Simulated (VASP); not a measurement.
# Ge in VASP: single point with PBE

Aim: the single point of Ge with PBE.

Program: VASP 6.6.1. These are calculated values, not measurements. Logs are shortened: lines on timing, memory, paths and dates and some standing lists are left out, and cuts for length are marked.

### 1 The cell of the first run

The cell holds a sheet with vacuum, 2 atoms: a = 4.021 Å, b = 4.021 Å, c = 16.685 Å, α = 90.00°, β = 90.00°, γ = 120.00°.

### 2 Single point, PBE

File INCAR:

```
PREC = Accurate
ENCUT = 410
EDIFF = 1E-6
ISMEAR = 0
SIGMA = 0.03
LREAL = F
LASPH = T
NELM = 120
ALGO = Normal
ISIF = 2
LWAVE = F
LCHARG = T
LDIPOL = T
IDIPOL = 3
DIPOL = 0.5 0.5 0.500
GGA = PE
LELF = T
LVHAR = T
LVACPOTAV = T
NBANDS = 21
GGA_COMPAT = F
NELMDL = -8
```

File KPOINTS:

```
regular mesh
0
Gamma
  12 12 1
```

File POSCAR:

```
Ge
1.0
    4.0211921142      0.0000000000      0.0000000000
   -2.0105960571      3.4824545244      0.0000000000
    0.0000000000      0.0000000000     16.6848264114
Ge
2
Direct
    0.3333333333      0.6666666667      0.4794775686
    0.6666666667      0.3333333333      0.5205224314
```

Potentials or basis: VASP PAW PBE potentials, release 64 (Ge_d).

Command:

```
cat potpaw_PBE.64/Ge_d/POTCAR > POTCAR
mpirun -np 1 vasp_std > vasp.out
```

OUTCAR:

```text
PREC = Accurate
   ENCUT = 410
   EDIFF = 1E-6
   ISMEAR = 0
   LREAL = F
   LASPH = T
   NELM = 120
   ISIF = 2
   GGA = PE
   NELMDL = -8

 ion  position               nearest neighbor table
   1  0.333  0.667  0.479-   2 2.42   2 2.42   2 2.42
   2  0.667  0.333  0.521-   1 2.42   1 2.42   1 2.42

  LATTYP: Found a hexagonal cell.
 ALAT       =     4.0211921142
 C/A-ratio  =     4.1492238962

  Lattice vectors:

 A1 = (   4.0211921142,   0.0000000000,   0.0000000000)
 A2 = (  -2.0105960571,   3.4824545244,   0.0000000000)
 A3 = (   0.0000000000,   0.0000000000,  16.6848264114)

Analysis of symmetry for initial positions (statically):
=====================================================================
 Subroutine PRICEL returns:
 Original cell was already a primitive cell.

 Routine SETGRP: Setting up the symmetry group for a
 hexagonal supercell.

 Subroutine GETGRP returns: Found 12 space group operations
 (whereof 12 operations were pure point group operations)
 out of a pool of 24 trial point group operations.

The static configuration has the point symmetry D_3d.

Analysis of symmetry for dynamics (positions and initial velocities):
=====================================================================
 Subroutine PRICEL returns:
 Original cell was already a primitive cell.

 Routine SETGRP: Setting up the symmetry group for a
 hexagonal supercell.

 Subroutine GETGRP returns: Found 12 space group operations
 (whereof 12 operations were pure point group operations)
 out of a pool of 24 trial point group operations.

The dynamic configuration has the point symmetry D_3d.

 Subroutine INISYM returns: Found 12 space group operations
 (whereof 12 operations are pure point group operations),
 and found     1 'primitive' translations

----------------------------------------------------------------------------------------

                                     Primitive cell

  volume of cell :     233.6479

  direct lattice vectors                    reciprocal lattice vectors
     4.021192114  0.000000000  0.000000000     0.248682473  0.143576893  0.000000000
    -2.010596057  3.482454524  0.000000000     0.000000000  0.287153786  0.000000000
     0.000000000  0.000000000 16.684826411     0.000000000  0.000000000  0.059934696

  length of vectors
     4.021192114  4.021192114 16.684826411     0.287153786  0.287153786  0.059934696

  position of ions in fractional coordinates (direct lattice)
     0.333333333  0.666666667  0.479477569
     0.666666667  0.333333333  0.520522431

  ion indices of the primitive-cell ions
   primitive index   ion index
                 1           1
                 2           2

----------------------------------------------------------------------------------------

 KPOINTS: regular mesh

Automatic generation of k-mesh.
 Grid dimensions read from file:
 generate k-points for:   12   12    1

 Generating k-lattice:

  Cartesian coordinates                     Fractional coordinates (reciprocal lattice)
     0.020723539  0.011964741  0.000000000     0.083333333  0.000000000  0.000000000
     0.000000000  0.023929482  0.000000000     0.000000000  0.083333333  0.000000000
     0.000000000  0.000000000  0.059934696     0.000000000  0.000000000  1.000000000

  Length of vectors
     0.023929482  0.023929482  0.059934696

  Shift w.r.t. Gamma in fractional coordinates (k-lattice)
     0.000000000  0.000000000  0.000000000

 Subroutine IBZKPT returns following result:
 ===========================================

 Found     19 irreducible k-points:

 Following reciprocal coordinates:
            Coordinates               Weight
  0.000000  0.000000  0.000000      1.000000
  0.083333  0.000000  0.000000      6.000000
  0.166667  0.000000  0.000000      6.000000
  0.250000  0.000000  0.000000      6.000000
  0.333333  0.000000  0.000000      6.000000
  0.416667 -0.000000  0.000000      6.000000
[... 11 lines left out ...]
  0.333333  0.250000  0.000000     12.000000
  0.333333  0.333333  0.000000      2.000000
   k-points           NKPTS =     19   k-points in BZ     NKDIM =     19   number of bands    NBANDS=     21
   number of dos      NEDOS =    301   number of ions     NIONS =      2
   total plane-waves  NPLWV =  87808
   dimension x,y,z NGX =    28 NGY =   28 NGZ =  112
   dimension x,y,z NGXF=    56 NGYF=   56 NGZF=  224
   ions per type =               2
   NGX,Y,Z   is equivalent  to a cutoff of  11.58, 11.58, 11.16 a.u.
   NGXF,Y,Z  is equivalent  to a cutoff of  23.15, 23.15, 22.32 a.u.
 SYSTEM =  unknown system
   PREC   = accura    normal or accurate (medium, high low for compatibility)
   ISTART =      0    job   : 0-new  1-cont  2-samecut
   ICHARG =      2    charge: 1-file 2-atom 10-const
   ISPIN  =      1    spin polarized calculation?
   LNONCOLLINEAR =      F non collinear calculations
   LSORBIT =      F    spin-orbit coupling
   LASPH  =      T    aspherical Exc in radial PAW
   ENCUT  =  410.0 eV  30.13 Ry    5.49 a.u.   6.64  6.64 27.55*2*pi/ulx,y,z
   NELM   =    120;   NELMIN=  2; NELMDL= -8     # of ELM steps
   EDIFF  = 0.1E-05   stopping-criterion for ELM
   LREAL  =      F    real-space projection
   EDIFFG = 0.1E-04   stopping-criterion for IOM
   NSW    =      0    number of steps for IOM
   IBRION =     -1    ionic relax: 0-MD 1-quasi-New 2-CG
   NFREE  =      0    steps in history (QN), initial steepest desc. (CG)
   ISIF   =      2    stress and relaxation
   ISYM   =      2    0-nonsym 1-usesym 2-fastsym
   POTIM  = 0.5000    time-step for ionic-motion
   TEBEG  =    0.0;   TEEND  =   0.0 temperature during run
   PSTRESS=    0.0 pullay stress
   NELECT =      28.0000    total number of electrons
   NUPDOWN=      -1.0000    fix difference up-down
   EMIN   =  10.00;   EMAX   =-10.00  energy-range for DOS
   EFERMI =   0.00;   METHOD = LEGACY
   ISMEAR =     0;   SIGMA  =   0.03  broadening in eV -4-tet -1-fermi 0-gaus
   EFERMI_NEDOS =   21; number of points for ismear=-14 and -15
   IALGO  =     38    algorithm
   IMIX   =      4    mixing-type and parameters
     AMIX     =   0.40;   BMIX     =  1.00
     AMIX_MAG =   1.60;   BMIX_MAG =  1.00
  volume/ion in A,a.u.               =     116.82       788.37
  Fermi-wavevector in a.u.,A,eV,Ry     =   0.807124  1.525243  8.863501  0.651449
  Thomas-Fermi vector in A             =   1.915685
   LORBIT       =      0    0 simple, 1 ext, 2 COOP (PROOUT), +10 PAW based schemes
   GGA     = PE    functional components
   LHFCALC =     F    Hartree Fock is set to
   AEXX    =    0.0000 exact exchange contribution
   IVDW    =     0    specifies the selected vdW correction
   LEPSILON=     F    determine dielectric tensor
   LRPA    =     F    only Hartree local field effects (RPA)
 non-spin polarized calculation
 Gauss-broadening in eV      SIGMA  =   0.03
  energy-cutoff  :      410.00
  volume of cell :      233.65
 maximum number of plane-waves:      4451
 NGX is ok and might be reduce to    28

 number of electron      27.9999974 magnetization

 dipolmoment           0.000000      0.000000     -0.000000 electrons x Angstroem

 Free energy of the ion-electron system (eV)
  ---------------------------------------------------
  ext. energy  EPLUGINS =         0.00000000
  ---------------------------------------------------
  free energy    TOTEN  =        -8.07549080 eV

  energy without entropy =       -8.07502064  energy(sigma->0) =       -8.07525572

 E-fermi :  -2.6920     XC(G=0):  -2.7417

 val. band max:       -2.6920371911   @ k =   0.3333   0.3333   0.0000
 cond. band min:      -2.6920371647   @ k =   0.3333   0.3333   0.0000
 fundamental gap:      0.0000000264
 Fermi energy:        -2.6920371779

 k-point     1 :       0.0000    0.0000    0.0000
  band No.  band energies     occupation
      1     -27.1935      2.00000
      2     -27.1935      2.00000
      3     -27.1430      2.00000
      4     -27.1430      2.00000
      5     -27.1405      2.00000
      6     -27.0722      2.00000
[... 13 lines left out ...]
     20       1.8082      0.00000
     21       3.0114      0.00000

 k-point     2 :       0.0833    0.0000    0.0000
  band No.  band energies     occupation
      1     -27.1976      2.00000
      2     -27.1965      2.00000
      3     -27.1517      2.00000
      4     -27.1390      2.00000
      5     -27.1293      2.00000
      6     -27.0678      2.00000
[... 13 lines left out ...]
     20       1.8798      0.00000
     21       3.0045      0.00000

 k-point     3 :       0.1667    0.0000    0.0000
  band No.  band energies     occupation
      1     -27.2053      2.00000
      2     -27.2024      2.00000
      3     -27.1609      2.00000
      4     -27.1298      2.00000
      5     -27.1164      2.00000
      6     -27.0554      2.00000
[... 13 lines left out ...]
     20       2.2581      0.00000
     21       2.9708      0.00000

 k-point     4 :       0.2500    0.0000    0.0000
  band No.  band energies     occupation
      1     -27.2112      2.00000
      2     -27.2078      2.00000
      3     -27.1707      2.00000
      4     -27.1203      2.00000
      5     -27.1071      2.00000
      6     -27.0379      2.00000
[... 13 lines left out ...]
     20       3.1784      0.00000
     21       3.3915      0.00000

 k-point     5 :       0.3333    0.0000    0.0000
  band No.  band energies     occupation
      1     -27.2130      2.00000
      2     -27.2115      2.00000
      3     -27.1808      2.00000
      4     -27.1131      2.00000
      5     -27.1029      2.00000
      6     -27.0225      2.00000
[... 13 lines left out ...]
     20       3.9170      0.00000
     21       4.4816      0.00000
[... 262 lines left out ...]
     20       4.8924      0.00000
     21       5.0875      0.00000

 k-point    17 :       0.2500    0.2500    0.0000
  band No.  band energies     occupation
      1     -27.2304      2.00000
      2     -27.2050      2.00000
      3     -27.1914      2.00000
      4     -27.1088      2.00000
      5     -27.0601      2.00000
      6     -27.0364      2.00000
[... 13 lines left out ...]
     20       4.0249      0.00000
     21       4.3299      0.00000

 k-point    18 :       0.3333    0.2500    0.0000
  band No.  band energies     occupation
      1     -27.2347      2.00000
      2     -27.2019      2.00000
      3     -27.1965      2.00000
      4     -27.1030      2.00000
      5     -27.0546      2.00000
      6     -27.0338      2.00000
[... 13 lines left out ...]
     20       4.4217      0.00000
     21       4.8580      0.00000

 k-point    19 :       0.3333    0.3333    0.0000
  band No.  band energies     occupation
      1     -27.2375      2.00000
      2     -27.1994      2.00000
      3     -27.1994      2.00000
      4     -27.1005      2.00000
      5     -27.0365      2.00000
      6     -27.0365      2.00000
[... 13 lines left out ...]
     20       4.1906      0.00000
     21       4.3898      0.00000

------------------------ aborting loop because EDIFF is reached ----------------------------------------

  FORCE on cell =-STRESS in cart. coord.  units (eV):
  Direction    XX          YY          ZZ          XY          YZ          ZX
  --------------------------------------------------------------------------------------
  -------------------------------------------------------------------------------------
  Total        0.1932549      0.1932549     -0.1112341      0.0000000      0.0000000      0.0000000
  in kB        1.3251927      1.3251927     -0.7627579      0.0000000      0.0000000      0.0000000
  external PRESSURE =       0.6292091 kB  Pullay stress =       0.0000000 kB

 VOLUME and BASIS-vectors are now :
 -----------------------------------------------------------------------------
  energy-cutoff  :      410.00
  volume of cell :      233.65
      direct lattice vectors                 reciprocal lattice vectors
     4.021192114  0.000000000  0.000000000     0.248682473  0.143576893  0.000000000
    -2.010596057  3.482454524  0.000000000     0.000000000  0.287153786  0.000000000
     0.000000000  0.000000000 16.684826411     0.000000000  0.000000000  0.059934696

 POSITION                                       TOTAL-FORCE (eV/Angst)
 -----------------------------------------------------------------------------------
     -0.00000      2.32164      8.00000        -0.000000      0.000000     -0.006030
      2.01060      1.16082      8.68483         0.000000     -0.000000      0.006030
 -----------------------------------------------------------------------------------
    total drift:                                0.000000     -0.000000      0.000000

  FREE ENERGIE OF THE ION-ELECTRON SYSTEM (eV)
  ---------------------------------------------------
  free  energy   TOTEN  =        -8.0754907960 eV

  energy  without entropy=       -8.0750206380  energy(sigma->0) =       -8.07525572

 vacuum level on the upper side and lower side of the slab         1.773         1.773
```

Wall time 73 s (1 thread of Intel Xeon 8481C, shared host); peak memory 0.29 GiB.

What came out:

```
Free energy            : -8.0755 eV
Largest force          : 0.006 eV/Å
Band gap on the k mesh : zero (filled and empty bands touch)
```

Forces on the atoms (eV/Å):
```
Ge   0.000  0.000 -0.006
Ge   0.000  0.000  0.006
```

Levels at points of the mesh, in eV from the Fermi level:
```tsv
k point	band 11	band 12	band 13	band 14	band 15	band 16	band 17	band 18
(0.00, 0.00, 0.00)	-11.32	-3.53	-0.44	-0.44	0.59	2.30	3.91	3.91
(0.50, 0.00, 0.00)	-9.26	-7.41	-1.99	-1.16	0.69	1.67	5.46	6.35
```
